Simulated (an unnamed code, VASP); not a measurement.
## Two plane-wave programs on MoS2

```
Mo S
1.0
     3.31868    0.00000    0.00000
    -1.65934    2.87406    0.00000
     0.00000    0.00000   12.34649
Mo S
2 4
Direct
  0.33333 0.66667 0.25000
  0.66667 0.33333 0.75000
  0.33333 0.66667 0.62599
  0.66667 0.33333 0.12599
  0.33333 0.66667 0.87401
  0.66667 0.33333 0.37401
```

Alike in both runs: task single point; functional PBEsol; k mesh 12 × 12 × 4; no spin polarisation.

|  | VASP | unnamed code |
| --- | --- | --- |
| version | VASP 6.6.1 | unnamed code |
| potentials or method | VASP PAW PBE potentials, release 64 (Mo_sv, S) | scalar-relativistic, plane waves, PAW |
| plane-wave cutoff (eV) | 520 | 420 |
| occupations | methfessel-paxton of order 1, width 0.2 eV | cold, width 0.2 eV |
| valence electrons in the cell | 52 | 52 |

VASP gave:

| Property | Result |
| --- | --- |
| pressure (GPa) | -10.8 |
| traceless stress, the component that is largest in VASP (GPa) | 6.63 |
| rms of the force components (eV/Å) | 0.236 |

Q: Estimate the unnamed code's values.

A: Pressure (GPa): -10.8; traceless stress, the component that is largest in VASP (GPa): 6.61; rms of the force components (eV/Å): 0.238.

VASP's potentials were made for PBE, not for PBEsol. Atom by atom the forces differ by 0.002 eV/Å (rms over components).

Time and hardware:

- unnamed code: 4 s of wall time on 2 threads of an AMD EPYC 7R43 (Zen 3), started by `dft run input.yaml --threads 2 --pin off --max-ram 4096MiB --backend cpu --events-out ev --progress --plain --runs-dir out`.

Each run was timed once on a shared host, so it is rough. A time includes anything else that the run computed. The unnamed code was a development build. These times show the scale of the cost.
